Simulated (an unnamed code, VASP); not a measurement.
Two plane-wave programs on LiCl

Contents of POSCAR:

```
LiCl
1.0
    0.0000000000      2.5560252152      2.5560252152
    2.5560252152      0.0000000000      2.5560252152
    2.5560252152      2.5560252152      0.0000000000
Li Cl
1 1
Direct
    0.0000000000      0.0000000000      0.0000000000
    0.5000000000      0.5000000000      0.5000000000
```

The input INCAR.step1:

```
SYSTEM = LiCl
PREC = Accurate
ENCUT = 520
EDIFF = 1E-5
ISMEAR = 0
SIGMA = 0.01
LREAL = .FALSE.
LASPH = .TRUE.
NELM = 80
ALGO = Normal
ISIF = 2
LWAVE = .TRUE.
LCHARG = .FALSE.
NBANDS = 12
GGA = PE
```

File INCAR.step2:

```
SYSTEM = LiCl
PREC = Accurate
ENCUT = 520
EDIFF = 1E-6
ISMEAR = 0
SIGMA = 0.01
LREAL = .FALSE.
LASPH = .TRUE.
NELM = 80
ALGO = Normal
ISIF = 2
LWAVE = .FALSE.
LCHARG = .FALSE.
GGA = PE
LHFCALC = .TRUE.
HFSCREEN = 0.2079
PRECFOCK = Normal
NBANDS = 12
ISTART = 1
```

The input KPOINTS:

```
Automatic mesh
0
G
  6 6 6
  0 0 0
```

Input for the unnamed code:

```yaml
crystal:
  lattice:
    - [0.0, 2.5560252152, 2.5560252152]
    - [2.5560252152, 0.0, 2.5560252152]
    - [2.5560252152, 2.5560252152, 0.0]
  atoms:
    - { symbol: Li, position: [0.0, 0.0, 0.0] }
    - { symbol: Cl, position: [0.5, 0.5, 0.5] }
kpoints:
  mp_grid: { grid: [6, 6, 6] }
  band_path:
    path:
      - [0.0, 0.0, 0.0]
      - [0.5, 0.0, 0.5]
      - [0.625, 0.25, 0.625]
      - [0.375, 0.375, 0.75]
      - [0.5, 0.5, 0.5]
      - [0.5, 0.25, 0.75]
      - [-0.072917, 0.0, 0.072917]
    npoints: 1
hamiltonian:
  xc: hse06
scf:
  occupations: { method: fixed }
  n_extra_bands: 4
output:
  forces: true
  stress: true
  eigenvalues: true
  write_density: true
  write_potential: true
  elf: true
  volumetric_format: npy
```

Alike in both runs: task single point; functional HSE06; k mesh 6 × 6 × 6; no spin polarisation.

```csv
,VASP,unnamed code
version,VASP 6.6.1,unnamed code
potentials or method,"VASP PAW PBE potentials, release 64 (Li_sv, Cl)","plane waves, PAW"
plane-wave cutoff (eV),520,420
occupations,"gaussian, width 0.01 eV",fixed
valence electrons in the cell,10,10
```

```csv
,VASP,unnamed code,unnamed code less VASP
gap on the k mesh at the Fermi level (eV),7.79,7.79,-0.006
```

The unnamed code's warnings: stress exchange threshold loose, stress scf threshold loose.

Noted on VASP's run: the cutoff is under 1.25 times that of the potentials, so the pressure is a little rough.

How long it took:

- unnamed code: 15 s of wall time on 2 threads of an Intel Xeon 6975P-C (Granite Rapids), started by `dft run input.yaml --threads 2 --pin off --max-ram 2211MiB --backend cpu --events-out ev --progress --plain --runs-dir out`.

Each run was timed once on a host shared with other jobs, which can slow it. A time includes anything else that the run computed. The unnamed code was a development build.
